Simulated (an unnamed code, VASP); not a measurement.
**Ga4SbP3: VASP beside the unnamed code**

File INCAR:

```
SYSTEM = Ga4SbP3
PREC     = Accurate       ! precision mode
ENCUT    = 500            ! plane-wave cutoff, eV
EDIFF    = 1E-6           ! SCF threshold, eV
ISMEAR   = -1             ! smearing method
SIGMA    = 0.02           ! smearing width, eV
LREAL    = .FALSE.        ! projectors in reciprocal space
LASPH    = .TRUE.         ! aspherical terms in the spheres
NELM     = 120            ! most SCF steps
ALGO     = Normal         ! electronic algorithm
ISIF     = 2              ! what is computed and relaxed
LWAVE    = .FALSE.        ! write WAVECAR
LCHARG   = .FALSE.        ! write CHGCAR
GGA      = PE             ! functional
NBANDS   = 51             ! bands
GGA_COMPAT= .FALSE.
```

The input KPOINTS:

```
regular mesh
0
G
  6 4 4
  0 0 0
```

File POSCAR:

```
Ga4SbP3
1.0
    3.9730057224      0.0000000000      0.0000000000
    0.0000000000      7.9537704257      0.0000000000
    0.0000000000      0.0000000000      5.6101828148
P Ga Sb
3 4 1
Direct
    0.0000000000      0.2384838180      0.0004492307
    0.5000000000      0.0000000000      0.5010812480
    0.0000000000      0.7615161820      0.0004492307
    0.5000000000      0.2304636185      0.7629870715
    0.0000000000      0.0000000000      0.2622631944
    0.5000000000      0.7695363815      0.7629870715
    0.0000000000      0.5000000000      0.2097062887
    0.5000000000      0.5000000000      0.5000766644
```

Input for the unnamed code:

```yaml
crystal:
  lattice:
    - [3.9730057224, 0.0, 0.0]
    - [0.0, 7.9537704257, 0.0]
    - [0.0, 0.0, 5.6101828148]
  atoms:
    - { symbol: P, position: [0.0, 0.238483818, 0.0004492307] }
    - { symbol: Ga, position: [0.5, 0.2304636185, 0.7629870715] }
    - { symbol: P, position: [0.5, 0.0, 0.501081248] }
    - { symbol: Ga, position: [0.0, 0.0, 0.2622631944] }
    - { symbol: P, position: [0.0, 0.761516182, 0.0004492307] }
    - { symbol: Ga, position: [0.5, 0.7695363815, 0.7629870715] }
    - { symbol: Sb, position: [0.5, 0.5, 0.5000766644] }
    - { symbol: Ga, position: [0.0, 0.5, 0.2097062887] }
kpoints:
  mp_grid: { grid: [6, 4, 4] }
  band_path:
    path:
      - [[0.0, 0.0, 0.0], [0.5, 2.394792232651e-18, 1.476462640844e-33], [0.5, 0.5, 1.464372396527e-33], [-4.798314549392e-35, 0.5, -1.209024431789e-35], [0.0, 0.0, 0.0], [-9.089486989468e-50, -5.554120254455e-51, 0.5], [0.5, 2.394792232651e-18, 0.5], [0.5, 0.5, 0.5], [-4.551864865351e-35, 0.5, 0.5], [-9.089486989468e-50, -5.554120254455e-51, 0.5]]
      - [[0.5, 2.394792232651e-18, 1.476462640844e-33], [0.5, 2.394792232651e-18, 0.5]]
      - [[-4.798314549392e-35, 0.5, -1.209024431789e-35], [-4.551864865351e-35, 0.5, 0.5]]
      - [[0.5, 0.5, 1.464372396527e-33], [0.5, 0.5, 0.5]]
    npoints: 10
hamiltonian:
  xc: pbe
scf:
  occupations: { method: fermi_dirac, width: 0.02 }
  n_extra_bands: 6
output:
  forces: true
  stress: true
  eigenvalues: true
  write_density: true
  write_potential: true
  elf: true
  volumetric_format: npy
```

Alike in both runs: task single point; functional PBE; k mesh 6 × 4 × 4; occupations fermi-dirac, width 0.02 eV; no spin polarisation.

|  | VASP | unnamed code |
| --- | --- | --- |
| version | VASP 6.6.1 | unnamed code |
| potentials or method | VASP PAW PBE potentials, release 64 (P, Ga_d, Sb_d_GW) | plane waves, PAW |
| plane-wave cutoff (eV) | 500 | 420 |
| valence electrons in the cell | 82 | 82 |

|  | VASP | unnamed code | unnamed code less VASP |
| --- | --- | --- | --- |
| pressure (GPa) | 2.3 | 2.3 | 0.00 |
| rms of the force components (eV/Å) | 0.024 | 0.023 | -0.0007 |

With one functional, cell and mesh, what is left measures potentials, basis and numerics.

Neither program's run includes spin-orbit coupling.

Run times:

- unnamed code: 28 s of wall time on 4 threads of an Arm Neoverse V1, started by `dft run input.yaml --threads 4 --pin off --max-ram 6451MiB --backend cpu --events-out ev --progress --plain --runs-dir out`.

Each time is that of a single run on a host shared with other jobs, which can slow it. A run may also have computed things that aren't shown. The unnamed code was a development build. These times show the scale of the cost.
